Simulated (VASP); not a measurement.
# Mo in VASP: single point with PBEsol

Aim: the single point of Mo with PBEsol.

All numbers are computed with VASP 6.6.1; they aren't measurements. Logs are shortened: lines on timing, memory, paths and dates and some standing lists are left out, and cuts for length are marked.

## (1) The cell of the first run

The cell holds a slab with vacuum, 4 atoms: a = 2.732 Å, b = 2.732 Å, c = 28.379 Å, α = 90.00°, β = 90.00°, γ = 109.47°.

## (2) Single point, PBEsol

INCAR reads:

```
SYSTEM = Mo
ALGO = Normal
DIPOL = 0.5 0.5 0.651
EDIFF = 1E-6
ENCUT = 400
GGA = PS
GGA_COMPAT = .False.
IDIPOL = 3
ISIF = 2
ISMEAR = 1
LASPH = .True.
LCHARG = .True.
LDIPOL = .True.
LELF = .True.
LREAL = .False.
LVACPOTAV = .True.
LVHAR = .True.
LWAVE = .False.
NBANDS = 36
NELM = 120
NELMDL = -8
PREC = Accurate
SIGMA = 0.1
```

KPOINTS reads:

```
k-points
0
Gamma
  14 14 1
  0 0 0
```

POSCAR reads:

```
Mo
1.0
    2.7317528975      0.0000000004      0.0000000000
   -0.9105843321      2.5755213195      0.0000000000
    0.0000000000      0.0000000000     28.3791205204
Mo
4
Direct
    0.5000000000      0.5000000000      0.5354987191
    0.0000000000      0.0000000000      0.6124895787
    0.5000000000      0.5000000000      0.6902425050
    0.0000000000      0.0000000000      0.7639018738
```

Potentials or basis: VASP PAW PBE potentials, release 64 (Mo_sv).

The run is started by

```console
cat potpaw_PBE.64/Mo_sv/POTCAR > POTCAR
mpirun -np 1 vasp_std > vasp.out
```

OUTCAR:

```text
SYSTEM = Mo
   EDIFF = 1E-6
   ENCUT = 400
   GGA = PS
   ISIF = 2
   ISMEAR = 1
   LASPH = .True.
   LREAL = .False.
   NELM = 120
   NELMDL = -8
   PREC = Accurate

 ion  position               nearest neighbor table
   1  0.500  0.500  0.535-   2 2.69   2 2.69   2 3.12   2 3.12
   2  0.000  0.000  0.612-   1 2.69   1 2.69   3 2.71   3 2.71   1 3.12   1 3.12   3 3.14   3 3.14

   3  0.500  0.500  0.690-   4 2.62   4 2.62   2 2.71   2 2.71   4 3.06   4 3.06   2 3.14   2 3.14

   4  0.000  0.000  0.764-   3 2.62   3 2.62   3 3.06   3 3.06

  LATTYP: Found a base centered orthorhombic cell.
 ALAT       =     3.1543565133
 B/A-ratio  =     1.4142135813
 C/A-ratio  =     8.9968018520

  Lattice vectors:

 A1 = (   2.7317528975,   0.0000000004,   0.0000000000)
 A2 = (  -0.9105843321,   2.5755213195,   0.0000000000)
 A3 = (   0.0000000000,   0.0000000000,  28.3791205204)

Analysis of symmetry for initial positions (statically):
=====================================================================
 Subroutine PRICEL returns:
 Original cell was already a primitive cell.

 Routine SETGRP: Setting up the symmetry group for a
 base centered orthorhombic supercell.

 Subroutine GETGRP returns: Found  4 space group operations
 (whereof  4 operations were pure point group operations)
 out of a pool of  8 trial point group operations.

The static configuration has the point symmetry C_2v.

Analysis of symmetry for dynamics (positions and initial velocities):
=====================================================================
 Subroutine PRICEL returns:
 Original cell was already a primitive cell.

 Routine SETGRP: Setting up the symmetry group for a
 base centered orthorhombic supercell.

 Subroutine GETGRP returns: Found  4 space group operations
 (whereof  4 operations were pure point group operations)
 out of a pool of  8 trial point group operations.

The dynamic configuration has the point symmetry C_2v.

 Subroutine INISYM returns: Found  4 space group operations
 (whereof  4 operations are pure point group operations),
 and found     1 'primitive' translations

----------------------------------------------------------------------------------------

                                     Primitive cell

  volume of cell :     199.6666

  direct lattice vectors                    reciprocal lattice vectors
     2.731752897  0.000000000  0.000000000     0.366065320  0.129423641  0.000000000
    -0.910584332  2.575521319  0.000000000    -0.000000000  0.388270907  0.000000000
     0.000000000  0.000000000 28.379120520     0.000000000  0.000000000  0.035237174

  length of vectors
     2.731752897  2.731752898 28.379120520     0.388270907  0.388270907  0.035237174

  position of ions in fractional coordinates (direct lattice)
     0.500000000  0.500000000  0.535498719
     0.000000000  0.000000000  0.612489579
     0.500000000  0.500000000  0.690242505
     0.000000000  0.000000000  0.763901874

  ion indices of the primitive-cell ions
   primitive index   ion index
                 1           1
                 2           2
                 3           3
                 4           4

----------------------------------------------------------------------------------------

 KPOINTS: k-points

Automatic generation of k-mesh.
 Grid dimensions read from file:
 generate k-points for:   14   14    1

 Generating k-lattice:

  Cartesian coordinates                     Fractional coordinates (reciprocal lattice)
     0.026147523  0.009244546  0.000000000     0.071428571  0.000000000  0.000000000
    -0.000000000  0.027733636  0.000000000    -0.000000000  0.071428571  0.000000000
     0.000000000  0.000000000  0.035237174     0.000000000  0.000000000  1.000000000

  Length of vectors
     0.027733636  0.027733636  0.035237174

  Shift w.r.t. Gamma in fractional coordinates (k-lattice)
     0.000000000  0.000000000  0.000000000

 Subroutine IBZKPT returns following result:
 ===========================================

 Found     57 irreducible k-points:

 Following reciprocal coordinates:
            Coordinates               Weight
  0.000000  0.000000  0.000000      1.000000
  0.071429 -0.000000  0.000000      4.000000
  0.142857  0.000000  0.000000      4.000000
  0.214286  0.000000  0.000000      4.000000
  0.285714 -0.000000  0.000000      4.000000
  0.357143 -0.000000  0.000000      4.000000
[... 16 lines left out ...]
  0.214286  0.142857  0.000000      4.000000
  0.285714  0.142857  0.000000      4.000000
 [... further k-points ...]
   k-points           NKPTS =     57   k-points in BZ     NKDIM =     57   number of bands    NBANDS=     36
   number of dos      NEDOS =    301   number of ions     NIONS =      4
   total plane-waves  NPLWV =  62208
   dimension x,y,z NGX =    18 NGY =   18 NGZ =  192
   dimension x,y,z NGXF=    36 NGYF=   36 NGZF=  384
   ions per type =               4
   NGX,Y,Z   is equivalent  to a cutoff of  10.95, 10.95, 11.25 a.u.
   NGXF,Y,Z  is equivalent  to a cutoff of  21.91, 21.91, 22.49 a.u.
 SYSTEM =  Mo
   PREC   = accura    normal or accurate (medium, high low for compatibility)
   ISTART =      0    job   : 0-new  1-cont  2-samecut
   ICHARG =      2    charge: 1-file 2-atom 10-const
   ISPIN  =      1    spin polarized calculation?
   LNONCOLLINEAR =      F non collinear calculations
   LSORBIT =      F    spin-orbit coupling
   LASPH  =      T    aspherical Exc in radial PAW
   ENCUT  =  400.0 eV  29.40 Ry    5.42 a.u.   4.45  4.45 46.28*2*pi/ulx,y,z
   NELM   =    120;   NELMIN=  2; NELMDL= -8     # of ELM steps
   EDIFF  = 0.1E-05   stopping-criterion for ELM
   LREAL  =      F    real-space projection
   EDIFFG = 0.1E-04   stopping-criterion for IOM
   NSW    =      0    number of steps for IOM
   IBRION =     -1    ionic relax: 0-MD 1-quasi-New 2-CG
   NFREE  =      0    steps in history (QN), initial steepest desc. (CG)
   ISIF   =      2    stress and relaxation
   ISYM   =      2    0-nonsym 1-usesym 2-fastsym
   POTIM  = 0.5000    time-step for ionic-motion
   TEBEG  =    0.0;   TEEND  =   0.0 temperature during run
   PSTRESS=    0.0 pullay stress
   NELECT =      56.0000    total number of electrons
   NUPDOWN=      -1.0000    fix difference up-down
   EMIN   =  10.00;   EMAX   =-10.00  energy-range for DOS
   EFERMI =   0.00;   METHOD = LEGACY
   ISMEAR =     1;   SIGMA  =   0.10  broadening in eV -4-tet -1-fermi 0-gaus
   EFERMI_NEDOS =   21; number of points for ismear=-14 and -15
   IALGO  =     38    algorithm
   IMIX   =      4    mixing-type and parameters
     AMIX     =   0.40;   BMIX     =  1.00
     AMIX_MAG =   1.60;   BMIX_MAG =  1.00
  volume/ion in A,a.u.               =      49.92       336.85
  Fermi-wavevector in a.u.,A,eV,Ry     =   1.071607  2.025044 15.624145  1.148342
  Thomas-Fermi vector in A             =   2.207353
   LORBIT       =      0    0 simple, 1 ext, 2 COOP (PROOUT), +10 PAW based schemes
   GGA     = PS    functional components
   LHFCALC =     F    Hartree Fock is set to
   AEXX    =    0.0000 exact exchange contribution
   IVDW    =     0    specifies the selected vdW correction
   LEPSILON=     F    determine dielectric tensor
   LRPA    =     F    only Hartree local field effects (RPA)
 non-spin polarized calculation
 Methfessel and Paxton  Order N= 1 SIGMA  =   0.10
  energy-cutoff  :      400.00
  volume of cell :      199.67
 maximum number of plane-waves:      3711
 NGX is ok and might be reduce to    18

 dipolmoment           0.000000      0.000000      0.020306 electrons x Angstroem

 number of electron      56.0000016 magnetization

 dipolmoment           0.000000      0.000000     -0.003826 electrons x Angstroem

 Free energy of the ion-electron system (eV)
  ---------------------------------------------------
  ext. energy  EPLUGINS =         0.00000000
  ---------------------------------------------------
  free energy    TOTEN  =       -44.32836654 eV

  energy without entropy =      -44.32978646  energy(sigma->0) =      -44.32883985

 E-fermi :   0.7250     XC(G=0):  -4.9690

 val. band max:        0.7142760169   @ k =  -0.4286   0.3571   0.0000
 cond. band min:       0.7284008781   @ k =   0.3571   0.1429   0.0000
 fundamental gap:      0.0141248612
 Fermi energy:         0.7250123112

 k-point     1 :       0.0000    0.0000    0.0000
  band No.  band energies     occupation
      1     -60.5241      2.00000
      2     -60.3981      2.00000
      3     -60.1938      2.00000
      4     -60.1408      2.00000
      5     -35.1602      2.00000
      6     -34.7474      2.00000
[... 28 lines left out ...]
     35       2.4029     -0.00000
     36       2.4721     -0.00000

 k-point     2 :       0.0714   -0.0000    0.0000
  band No.  band energies     occupation
      1     -60.5149      2.00000
      2     -60.3914      2.00000
      3     -60.1885      2.00000
      4     -60.1363      2.00000
      5     -35.1425      2.00000
      6     -34.7523      2.00000
[... 28 lines left out ...]
     35       2.3782     -0.00000
     36       2.4599     -0.00000

 k-point     3 :       0.1429    0.0000    0.0000
  band No.  band energies     occupation
      1     -60.4887      2.00000
      2     -60.3727      2.00000
      3     -60.1736      2.00000
      4     -60.1238      2.00000
      5     -35.0931      2.00000
      6     -34.7758      2.00000
[... 28 lines left out ...]
     35       2.3846     -0.00000
     36       2.4728     -0.00000
[... 742 lines left out ...]
 k-point    23 :       0.2143    0.1429    0.0000
  band No.  band energies     occupation
      1     -60.3924      2.00000
      2     -60.3200      2.00000
      3     -60.1319      2.00000
      4     -60.0916      2.00000
      5     -34.9401      2.00000
      6     -34.9105      2.00000
[... 28 lines left out ...]
     35       2.8110      0.00000
     36       3.0301      0.00000

 k-point    24 :       0.2857    0.1429    0.0000
  band No.  band energies     occupation
      1     -60.3465      2.00000
      2     -60.2983      2.00000
      3     -60.1089      2.00000
      4     -60.0713      2.00000
      5     -35.0026      2.00000
      6     -34.9641      2.00000
[... 28 lines left out ...]
     35       2.9649      0.00000
     36       3.0515      0.00000

 [... further k-points ...]

------------------------ aborting loop because EDIFF is reached ----------------------------------------

  FORCE on cell =-STRESS in cart. coord.  units (eV):
  Direction    XX          YY          ZZ          XY          YZ          ZX
  --------------------------------------------------------------------------------------
  -------------------------------------------------------------------------------------
  Total       -4.8330227     -5.2669884     -1.3375059     -0.6137202      0.0000000      0.0000000
  in kB      -38.7814391    -42.2636936    -10.7324973     -4.9246513      0.0000000      0.0000000
  external PRESSURE =     -30.5925433 kB  Pullay stress =       0.0000000 kB

 VOLUME and BASIS-vectors are now :
 -----------------------------------------------------------------------------
  energy-cutoff  :      400.00
  volume of cell :      199.67
      direct lattice vectors                 reciprocal lattice vectors
     2.731752897  0.000000000  0.000000000     0.366065320  0.129423641  0.000000000
    -0.910584332  2.575521319  0.000000000    -0.000000000  0.388270907  0.000000000
     0.000000000  0.000000000 28.379120520     0.000000000  0.000000000  0.035237174

 POSITION                                       TOTAL-FORCE (eV/Angst)
 -----------------------------------------------------------------------------------
      0.91058      1.28776     15.19698        -0.000000      0.000000      0.536812
      0.00000      0.00000     17.38192         0.000000      0.000000     -0.585311
      0.91058      1.28776     19.58848        -0.000000      0.000000     -0.004086
      0.00000      0.00000     21.67886        -0.000000      0.000000      0.052584
 -----------------------------------------------------------------------------------
    total drift:                                0.000000      0.000000      0.000609

  FREE ENERGIE OF THE ION-ELECTRON SYSTEM (eV)
  ---------------------------------------------------
  free  energy   TOTEN  =       -44.3283665366 eV

  energy  without entropy=      -44.3297864625  energy(sigma->0) =      -44.32883985

 vacuum level on the upper side and lower side of the slab         5.418         5.516
```

Run time: 10 min. Hardware: 1 thread of Intel Xeon 8259CL, shared host; peak memory 0.36 GiB.

Results:

```yaml
Free_energy: -44.3284 eV
Largest_force: 0.585 eV/Å
Band_gap_on_the_k_mesh: zero (bands 28 and 29 overlap by 1.85 eV)
```

Forces in eV/Å, atoms in the order of the input:
```
Mo   0.000  0.000  0.537
Mo   0.000  0.000 -0.585
Mo   0.000  0.000 -0.004
Mo   0.000  0.000  0.053
```

Caveat: the PAW data sets were made with another functional, which shifts forces and pressure a little.
